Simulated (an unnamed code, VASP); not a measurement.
# Two plane-wave programs on K3H

```xyz
4
Lattice="-2.3536 2.3536 5.2574 2.3536 -2.3536 5.2574 2.3536 2.3536 -5.2574" Properties=species:S:1:pos:R:3 pbc="T T T"
K     0.0000    0.0000    5.2574
K     2.3536    0.0000    2.6287
K     0.0000    2.3536    2.6287
H     0.0000    0.0000    0.0000
```

Alike in both runs: task single point; functional PBE; k mesh 6 × 6 × 6; occupations gaussian, width 0.1 eV; no spin polarisation.

|  | VASP | unnamed code |
| --- | --- | --- |
| version | VASP 6.6.1 | unnamed code |
| potentials or method | VASP PAW PBE potentials, release 64 (K_sv, H) | scalar-relativistic, plane waves, PAW |
| plane-wave cutoff (eV) | 520 | 420 |
| valence electrons in the cell | 28 | 28 |

|  | VASP | unnamed code | unnamed code less VASP |
| --- | --- | --- | --- |
| gap on the k mesh at the Fermi level (eV) | none | none | - |
| pressure (GPa) | 6.1 | 6.1 | +0.02 |
| traceless stress, the component that is largest in VASP (GPa) | -0.16 | -0.16 | +0.005 |

A gap of «none» marks a metal or a gap that the smearing closes. The functional is the same, so the differences come from potentials, cutoffs and numerics.

Time and hardware:

- unnamed code: 1.7 s of wall time on 1 thread of an Intel Xeon 6975P-C (Granite Rapids), started by `dft run input.yaml --threads 1 --pin off --max-ram 2560MiB --backend cpu --events-out ev --progress --plain --runs-dir out`.

Each run was timed once on a host shared with other jobs, which can slow it. A time includes anything else that the run computed. The unnamed code was a development build.
